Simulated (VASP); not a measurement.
SiF: relaxation of shape and atoms at fixed volume with PBE

Crystal: SiF.

```
Si F
1.0
     4.01015    0.00000    0.00000
    -2.00508    3.47289    0.00000
     0.00000    0.00000    6.32261
Si F
2 2
Cartesian
  2.0051 1.1576 5.9702
  0.0000 2.3153 0.3524
  2.0051 1.1576 4.3266
  0.0000 2.3153 1.9960
```

| Quantity | Value |
| --- | --- |
| Program | VASP 6.6.1 |
| Task | relaxation of shape and atoms at fixed volume |
| Functional | PBE |
| Potentials or basis | VASP PAW PBE potentials, release 64 (Si, F) |
| Cutoff | 600 eV |
| k mesh | 12 × 12 × 6 |
| Occupations | gaussian, width 0.02 eV |
| Spin | no spin polarisation |
| Dipole correction | no |
| Further INCAR settings | ALGO = Normal; EDIFF = 1e-07; IBRION = 2; EDIFFG = -0.01; NSW = 50; ISIF = 4 |

```json
{
 "Energy gained by relaxing": "2.4 meV/atom",
 "Ionic steps": "10",
 "Pressure after relaxing": "-0.3 GPa",
 "Largest force after relaxing": "0.007 eV/Å",
 "Band gap on the k mesh": "0.59 eV"
}
```

Forces on the atoms (eV/Å):
```
Si   0.000  0.000 -0.007
Si   0.000  0.000  0.007
F    0.000  0.000 -0.002
F    0.000  0.000  0.002
```

The path:
```
step  energy change (eV)  largest force (eV/Å)  pressure (GPa)  volume (Å³)
   1              0.0000                0.2975           -1.68        88.05
   2              0.0068                0.6231           -0.36        88.05
   3             -0.0018                0.1345           -1.28        88.05
   4             -0.0038                0.0659           -1.13        88.05
   5             -0.0055                0.0734           -0.84        88.05
   6             -0.0072                0.0530           -0.70        88.05
   7             -0.0095                0.0231           -0.28        88.05
   8             -0.0096                0.0261           -0.25        88.05
   9             -0.0086                0.1693           -0.53        88.05
  10             -0.0096                0.0067           -0.28        88.05
```

Final structure:
```xyz
4
Lattice="3.9726 0.0000 0.0000 -1.9863 3.4404 0.0000 0.0000 0.0000 6.4427" Properties=species:S:1:pos:R:3 pbc="T T T"
Si    1.9863    1.1468    6.0953
Si    0.0000    2.2936    0.3474
F     1.9863    1.1468    4.4609
F     0.0000    2.2936    1.9817
```

Levels at points of the mesh, in eV from the valence-band top:
| k point | band 7 | band 8 | band 9 | band 10 | band 11 | band 12 | band 13 | band 14 | band 15 |
| --- | --- | --- | --- | --- | --- | --- | --- | --- | --- |
| (0.00, 0.00, 0.00) | -5.08 | -4.86 | -4.86 | -0.01 | -0.01 | 0.83 | 3.72 | 3.72 | 3.86 |
| (0.50, 0.00, 0.00) | -5.30 | -4.89 | -4.49 | -3.80 | -1.11 | 1.72 | 4.01 | 4.74 | 8.19 |
| (0.00, 0.00, 0.50) | -5.02 | -4.93 | -4.93 | 0.00 | 0.00 | 0.59 | 3.52 | 3.71 | 3.71 |
| (0.50, 0.00, 0.50) | -5.20 | -5.00 | -4.68 | -3.88 | -1.09 | 1.71 | 3.83 | 4.68 | 8.18 |

Wall time 5.3 min on 1 thread of Intel(R) Xeon(R) 6975P-C (Granite Rapids), on a shared host, peak memory 0.31 GiB.

A k mesh can miss the band edges.
